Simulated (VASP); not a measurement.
Input of a VASP 6.6.1 run:

INCAR

```
SYSTEM = TaO2
PREC = Accurate
ENCUT = 600
EDIFF = 1E-6
ISMEAR = 0
SIGMA = 0.15
LREAL = .False.
LASPH = .True.
NELM = 120
ALGO = Normal
ISIF = 2
LWAVE = .False.
LCHARG = .False.
GGA = CA
NBANDS = 32
GGA_COMPAT = .False.
```

File KPOINTS:

```
Automatic mesh
0
Gamma
  10 10 16
  0 0 0
```

POSCAR

```
TaO2
1.0
    5.0428967137      0.0000000000      0.0000000000
    0.0000000000      5.0428967137      0.0000000000
    0.0000000000      0.0000000000      2.6893768174
Ta O
2 4
Direct
    0.0000000000      0.0000000000      0.5000000000
    0.5000000000      0.5000000000      0.0000000000
    0.7128899085      0.2871100915      0.5000000000
    0.2871100915      0.7128899085      0.5000000000
    0.2128899085      0.2128899085      0.0000000000
    0.7871100915      0.7871100915      0.0000000000
```

Potentials or basis: VASP PAW LDA potentials, release 64 (Ta_pv, O).

Launch:

```sh
$ cat potpaw_LDA.64/Ta_pv/POTCAR potpaw_LDA.64/O/POTCAR > POTCAR
$ mpirun -np 1 vasp_std > vasp.out
```

(1) Predict the pressure.

(2) What does it give for the largest force?

(3) Estimate the band gap on the k mesh.

## Answers

(1) 2.8 GPa.

(2) 0.728 eV/Å.

(3) zero (bands 23 and 24 overlap by 3.01 eV).

Caveat: the stress differs along the axes, from -7 to 22 GPa; spin-orbit coupling is left out, which moves the levels of the heavy elements.

Time and hardware: the LDA single point behind this (6 atoms in its input) took 6.7 min on one MPI rank of virtual AMD Turin. The host was shared with other jobs.
